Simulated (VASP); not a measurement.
# LiH (R-3m) in VASP: G0W0 quasiparticle levels with PBE

Aim: the G0W0 quasiparticle levels of LiH with PBE.

Program: VASP 6.6.1. These are calculated values, not measurements. Logs are shortened: lines on timing, memory, paths and dates and some standing lists are left out, and cuts for length are marked.

## (1) The cell of the first run

It takes space group R-3m (No. 166, trigonal). The conventional cell has a = 2.833 Å, b = 2.833 Å, c = 7.043 Å, α = 90.00°, β = 90.00°, γ = 120.00°. Li (site symmetry -3m) has 6 H at 2.01 Å within 2.7 Å. H (site symmetry -3m) has 6 Li at 2.01 Å within 2.7 Å.

## (2) G0W0 quasiparticle levels, PBE

POSCAR

```
LiH
1.0
    0.0200299484      2.0230247895      2.0230247895
    2.0230247895      0.0200299484      2.0230247895
    2.0230247895      2.0230247895      0.0200299484
Li H
1 1
Direct
    0.0000000000      0.0000000000      0.0000000000
    0.5000000000      0.5000000000      0.5000000000
```

INCAR.step1

```
SYSTEM = LiH
PREC     = Accurate       ! precision mode
ENCUT    = 500            ! plane-wave cutoff, eV
EDIFF    = 1E-8           ! SCF threshold, eV
ISMEAR   = 0              ! smearing method
SIGMA    = 0.01           ! smearing width, eV
LREAL    = .False.        ! projectors in reciprocal space
LASPH    = .True.         ! aspherical terms in the spheres
NELM     = 100            ! most SCF steps
ALGO     = Normal         ! electronic algorithm
LWAVE    = .True.         ! write WAVECAR
LCHARG   = .False.        ! write CHGCAR
GGA      = PE             ! functional
```

INCAR.step2

```
SYSTEM = LiH
PREC     = Accurate       ! precision mode
ENCUT    = 500            ! plane-wave cutoff, eV
EDIFF    = 1E-8           ! SCF threshold, eV
ISMEAR   = 0              ! smearing method
SIGMA    = 0.01           ! smearing width, eV
LREAL    = .False.        ! projectors in reciprocal space
LASPH    = .True.         ! aspherical terms in the spheres
NELM     = 1              ! most SCF steps
ALGO     = Exact          ! electronic algorithm
LWAVE    = .True.         ! write WAVECAR
LCHARG   = .False.        ! write CHGCAR
GGA      = PE             ! functional
NBANDS   = 69             ! bands
LOPTICS  = .True.         ! frequency-dependent dielectric function
ISTART   = 1
```

INCAR.step3

```
SYSTEM = LiH
PREC     = Accurate       ! precision mode
ENCUT    = 500            ! plane-wave cutoff, eV
EDIFF    = 1E-8           ! SCF threshold, eV
ISMEAR   = 0              ! smearing method
SIGMA    = 0.01           ! smearing width, eV
LREAL    = .False.        ! projectors in reciprocal space
LASPH    = .True.         ! aspherical terms in the spheres
ALGO     = EVGW0          ! electronic algorithm
LWAVE    = .False.        ! write WAVECAR
LCHARG   = .False.        ! write CHGCAR
GGA      = PE             ! functional
NELMGW   = 1            
NBANDS   = 69             ! bands
ENCUTGW  = 150.0          ! cutoff of the response function
NOMEGA   = 96             ! frequency points
PRECFOCK = Fast         
ISTART   = 1            
NBANDSGW = 9            
OMEGAMAX = 20
```

KPOINTS

```
regular mesh
0
Gamma
  6 6 6
  0 0 0
```

Potentials or basis: VASP PAW PBE potentials, release 64 (Li_GW, H_GW).

Launch:

```bash
> cat potpaw_PBE.64/Li_GW/POTCAR potpaw_PBE.64/H_GW/POTCAR > POTCAR
> cp INCAR.step1 INCAR
> mpirun -np 1 vasp_std > vasp.out
> cp INCAR.step2 INCAR
> mpirun -np 1 vasp_std > vasp.out
> cp INCAR.step3 INCAR
> mpirun -np 1 vasp_std > vasp.out
```

OUTCAR:

```text
SYSTEM = LiH
   PREC = Accurate
   ENCUT = 500
   EDIFF = 1E-8
   ISMEAR = 0
   LREAL = .False.
   LASPH = .True.
   GGA = PE
   NELMGW = 1
   ENCUTGW = 150.0
   PRECFOCK = Fast
   ISTART = 1

 ion  position               nearest neighbor table
   1  0.000  0.000  0.000-   2 2.01   2 2.01   2 2.01   2 2.01   2 2.01   2 2.01
   2  0.500  0.500  0.500-   1 2.01   1 2.01   1 2.01   1 2.01   1 2.01   1 2.01

  LATTYP: Found a trigonal (rhomboedric) cell.
 ALAT       =     2.8610592089
 COS(alpha) =     0.5098759986

  Lattice vectors:

 A1 = (   0.0200299484,   2.0230247895,   2.0230247895)
 A2 = (   2.0230247895,   0.0200299484,   2.0230247895)
 A3 = (   2.0230247895,   2.0230247895,   0.0200299484)

Analysis of symmetry for initial positions (statically):
=====================================================================
 Subroutine PRICEL returns:
 Original cell was already a primitive cell.

 Routine SETGRP: Setting up the symmetry group for a
 trigonal (rhombohedral) supercell.

 Subroutine GETGRP returns: Found 12 space group operations
 (whereof 12 operations were pure point group operations)
 out of a pool of 12 trial point group operations.

The static configuration has the point symmetry D_3d.

Analysis of symmetry for dynamics (positions and initial velocities):
=====================================================================
 Subroutine PRICEL returns:
 Original cell was already a primitive cell.

 Routine SETGRP: Setting up the symmetry group for a
 trigonal (rhombohedral) supercell.

 Subroutine GETGRP returns: Found 12 space group operations
 (whereof 12 operations were pure point group operations)
 out of a pool of 12 trial point group operations.

The dynamic configuration has the point symmetry D_3d.

 Subroutine INISYM returns: Found 12 space group operations
 (whereof 12 operations are pure point group operations),
 and found     1 'primitive' translations

----------------------------------------------------------------------------------------

                                     Primitive cell

  volume of cell :      16.3131
[... 76 lines left out ...]
   ions per type =               1   1
   NGX,Y,Z   is equivalent  to a cutoff of  13.95, 13.95, 13.95 a.u.
   NGXF,Y,Z  is equivalent  to a cutoff of  27.89, 27.89, 27.89 a.u.
 SYSTEM =  LiH
   PREC   = accura    normal or accurate (medium, high low for compatibility)
   ISTART =      1    job   : 0-new  1-cont  2-samecut
   ICHARG =      0    charge: 1-file 2-atom 10-const
   ISPIN  =      1    spin polarized calculation?
   LNONCOLLINEAR =      F non collinear calculations
   LSORBIT =      F    spin-orbit coupling
   LASPH  =      T    aspherical Exc in radial PAW
   ENCUT  =  500.0 eV  36.75 Ry    6.06 a.u.   5.22  5.22  5.22*2*pi/ulx,y,z
   NELM   =     60;   NELMIN=  2; NELMDL=  0     # of ELM steps
   EDIFF  = 0.1E-07   stopping-criterion for ELM
   LREAL  =      F    real-space projection
   EDIFFG = 0.1E-06   stopping-criterion for IOM
   NSW    =      0    number of steps for IOM
   IBRION =     -1    ionic relax: 0-MD 1-quasi-New 2-CG
   NFREE  =      0    steps in history (QN), initial steepest desc. (CG)
   ISIF   =      0    stress and relaxation
   ISYM   =      3    0-nonsym 1-usesym 2-fastsym
   POTIM  = 0.5000    time-step for ionic-motion
   TEBEG  =    0.0;   TEEND  =   0.0 temperature during run
   PSTRESS=    0.0 pullay stress
   NELECT =       2.0000    total number of electrons
   NUPDOWN=      -1.0000    fix difference up-down
   EMIN   =  10.00;   EMAX   =-10.00  energy-range for DOS
   EFERMI =   0.00;   METHOD = LEGACY
   ISMEAR =     0;   SIGMA  =   0.01  broadening in eV -4-tet -1-fermi 0-gaus
   EFERMI_NEDOS =   21; number of points for ismear=-14 and -15
   IALGO  =     38    algorithm
   IMIX   =      4    mixing-type and parameters
     AMIX     =   0.40;   BMIX     =  1.00
     AMIX_MAG =   1.60;   BMIX_MAG =  1.00
  volume/ion in A,a.u.               =       8.16        55.04
  Fermi-wavevector in a.u.,A,eV,Ry     =   0.813279  1.536875  8.999207  0.661423
  Thomas-Fermi vector in A             =   1.922975
   LORBIT       =      0    0 simple, 1 ext, 2 COOP (PROOUT), +10 PAW based schemes
   GGA     = PE    functional components
   LHFCALC =     T    Hartree Fock is set to
   PRECFOCK=fast      Normal, Fast or Accurate (Low or Medium for compatibility)
   ENCUT4O =  -1.0   cutoff for four orbital integrals eV
   NKREDX  =     1    reduce k-point grid by
   NKREDY  =     1    reduce k-point grid by
   NKREDZ  =     1    reduce k-point grid by
   AEXX    =    1.0000 exact exchange contribution
   HFSCREEN=    0.0000 screening length (either q_TF or 0.3 A-1)
   HFSCREENC=   0.0000 screening length for correlation (either q_TF or 0.3 A-1)
   ENCUTFOCK=  -1.0 apply spherical cutoff to Coloumb kernel
   IVDW    =     0    specifies the selected vdW correction
   LEPSILON=     F    determine dielectric tensor
   LRPA    =     F    only Hartree local field effects (RPA)
   LRPAFORCE           =     F    calculate RPA forces
   ENCUTGW             = 150.0    cutoff for response function in eV
   ENCUTGWSOFT         = 120.0    soft cutoff for Coulomb kernel in GW response function in eV
   ENCUTLF             =  -1.0    cutoff for local field effects
   NELMGW              =     1    number of iterations in solving QP/BSE equation
   NELMHF              =     1    number of iterations in the inner HF iteration
   NKREDLFX            =     1    NKREDLFY  =   1   NKREDLFZ  =   1
 non-spin polarized calculation
 Gauss-broadening in eV      SIGMA  =   0.01
  energy-cutoff  :      500.00
  volume of cell :       16.31
 maximum number of plane-waves:       425
 NGX is ok and might be reduce to    24
   NGX = 11   NGY = 11   NGZ = 11
 maximum number of plane-waves:        72

 QP shifts <psi_nk| G(iteration)W_0 |psi_nk>: iteration 1
 for sc-GW calculations column KS-energies equals QP-energies in previous step
 and V_xc(KS)=  KS-energies - (<T + V_ion + V_H > + <T+V_H+V_ion>^1  + <V_x>^1)

 k-point   1 :       0.0000    0.0000    0.0000
  band No.  KS-energies  QP-energies   sigma(KS)   V_xc(KS)     V^pw_x(r,r')   Z            occupation Imag(sigma)

      1      -8.0942      -9.5744     -11.5173      -9.3096     -15.1302       0.6705       2.0000       0.1928
      2      13.2357      13.7831     -10.4499     -11.2483      -4.1502       0.6857       0.0000      -0.8825
      3      14.7866      15.7822      -6.5848      -7.9283      -1.4020       0.7410       0.0000      -0.5228
      4      15.2272      16.2305      -6.5624      -7.9183      -1.3520       0.7400       0.0000      -0.5443
      5      15.2272      16.2305      -6.5624      -7.9183      -1.3520       0.7400       0.0000      -0.5443
      6      19.4411      19.8152      -6.8570      -7.2259      -1.1078       1.0143       0.0000      -2.1924
      7      19.9616      20.4355      -6.7566      -7.2226      -1.0880       1.0169       0.0000      -2.2501
      8      19.9616      20.4355      -6.7566      -7.2226      -1.0880       1.0169       0.0000      -2.2501
      9      21.4323      22.0316      -5.9955      -6.7279      -0.8111       0.8182       0.0000      -1.8151
[... 290 lines left out ...]
      1      -2.8508      -4.1909     -12.9435     -11.1582     -14.5390       0.7507       2.0000       0.0469
      2       1.3170       1.9480      -6.5762      -7.3799      -3.0696       0.7852       0.0000      -0.0647
      3       4.3096       4.9908      -6.5308      -7.4229      -2.4635       0.7636       0.0000      -0.0910
      4       8.7659       9.3974      -6.8409      -7.6917      -2.1321       0.7423       0.0000      -0.2320
      5      14.6651      15.4041      -7.4001      -8.4091      -1.7473       0.7324       0.0000      -0.7417
      6      17.0459      17.4688      -6.7174      -7.2627      -1.1648       0.7753       0.0000      -1.4582
      7      25.9352      27.2857      -6.1919      -7.6685      -0.9967       0.9146       0.0000      -2.1980
      8      26.4184      27.9673      -6.4522      -8.1756      -1.2374       0.8987       0.0000      -2.2607
      9      32.7052      35.2115      -5.9687      -8.9467      -1.1290       0.8416       0.0000      -2.1449

 [... further k-points ...]
```

OUTCAR.step1:

```text
SYSTEM = LiH
   PREC = Accurate
   ENCUT = 500
   EDIFF = 1E-8
   ISMEAR = 0
   LREAL = .False.
   LASPH = .True.
[... 414 lines left out ...]
      0.00000      0.00000      0.00000        -0.000000      0.000000      0.000000
      2.03304      2.03304      2.03304         0.000000     -0.000000     -0.000000
 -----------------------------------------------------------------------------------
    total drift:                               -0.000000     -0.000000      0.000000

  FREE ENERGIE OF THE ION-ELECTRON SYSTEM (eV)
  ---------------------------------------------------
  free  energy   TOTEN  =        -6.1128526209 eV

  energy  without entropy=       -6.1128526209  energy(sigma->0) =       -6.11285262
```

Run time: 3.9 min. Hardware: 1 thread of Intel Xeon Platinum 8259CL at 2.50GHz (Skylake/Cascade Lake), shared host; peak memory 0.32 GiB.

What came out:

```yaml
Quasiparticle_gap: 4.93 eV
Least_direct_quasiparticle_gap: 4.93 eV
Band_gap_of_the_starting_levels_on_the_mesh: 2.99 eV
Least_direct_gap_of_the_starting_levels_on_the_mesh: 2.99 eV
```

Caveat: the k points lie up to 0.45 Å⁻¹ apart; bands, screening cutoff and mesh are small and nothing is extrapolated, so the quasiparticle values aren't converged.
